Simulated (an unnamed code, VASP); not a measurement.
This is a calculation of C for the unnamed code.

File input.yaml:

```yaml
crystal:
  lattice:
    - [0.0, 1.78337, 1.78337]
    - [1.78337, 0.0, 1.78337]
    - [1.78337, 1.78337, 0.0]
  atoms:
    - { symbol: C, position: [0.75, 0.75, 0.75] }
    - { symbol: C, position: [0.5, 0.5, 0.5] }
hamiltonian:
  xc: { exchange: r2scan, correlation: r2scan, exx: { coeff: 0.5 } }
  pseudopotentials: { kind: paw }
kpoints:
  mp_grid: { grid: [7, 7, 7] }
scf:
  occupations: { method: fermi_dirac, width: 0.05 }
output:
  forces: true
  stress: true
  eigenvalues: true
```

Potentials or basis: unnamed-code PAW.

Run with:

```console
$ dft run input.yaml --threads 2 --pin off --max-ram 5632MiB --backend cpu --events-out ev --progress --plain --runs-dir out
```

Question: Translate it to VASP 6.6.1. Potentials there: VASP PAW PBE potentials, release 64 (C).

Answer: As run (the cutoff follows the program's own potentials):

POSCAR

```
C
1.0
    0.0000000000      1.7833700000      1.7833700000
    1.7833700000      0.0000000000      1.7833700000
    1.7833700000      1.7833700000      0.0000000000
C
2
Direct
    0.7500000000      0.7500000000      0.7500000000
    0.5000000000      0.5000000000      0.5000000000
```

Contents of INCAR.step1:

```
ALGO = Normal ; EDIFF = 1E-5
ENCUT = 520 ; GGA = PE
ISIF = 2 ; ISMEAR = -1
LASPH = True ; LCHARG = False
LREAL = False ; LWAVE = True
NBANDS = 11 ; NELM = 100
PREC = Accurate ; SIGMA = 0.05
```

INCAR.step2

```
AEXX = 0.5 ; ALGO = Normal
EDIFF = 1E-6 ; ENCUT = 520
ISIF = 2 ; ISMEAR = -1
ISTART = 1 ; LASPH = True
LCHARG = False ; LHFCALC = True
LMIXTAU = True ; LREAL = False
LWAVE = False ; METAGGA = R2SCAN
NBANDS = 11 ; NELM = 100
PREC = Accurate ; PRECFOCK = Normal
SIGMA = 0.05
```

Contents of KPOINTS:

```
k-points
0
Gamma
  7 7 7
```

Potentials or basis: VASP PAW PBE potentials, release 64 (C).

Command:

```console
$ cat potpaw_PBE.64/C/POTCAR > POTCAR
$ cp INCAR.step1 INCAR
$ mpirun -np 1 vasp_std > vasp.out
$ cp INCAR.step2 INCAR
$ mpirun -np 1 vasp_std > vasp.out
```

Both were run:

|  | VASP | unnamed code | unnamed code less VASP |
| --- | --- | --- | --- |
| gap on the k mesh at the Fermi level (eV) | 8.12 | 8.10 | -0.017 |
| least direct gap on the mesh (eV) | 9.88 | 9.87 | -0.011 |
| pressure (GPa) | -17.1 | -18.0 | -0.85 |

VASP's potentials were made for PBE, not for r2SCAN-based global hybrid. With one functional, cell and mesh, what is left measures potentials, basis and numerics.

The k mesh is coarse, so the values compare programs but aren't converged. Noted on the unnamed code's run: odd divisions of the mesh miss points on the zone boundary, where band edges often lie, so the gap on the mesh can be too wide.

How long it took:

- unnamed code: 5.1 s of wall time on 2 threads of an Arm Neoverse V1, started by `dft run input.yaml --threads 2 --pin off --max-ram 5632MiB --backend cpu --events-out ev --progress --plain --runs-dir out`.

Each time is that of a single run on a host shared with other jobs, which can slow it. A time includes anything else that the run computed. The unnamed code was a development build.
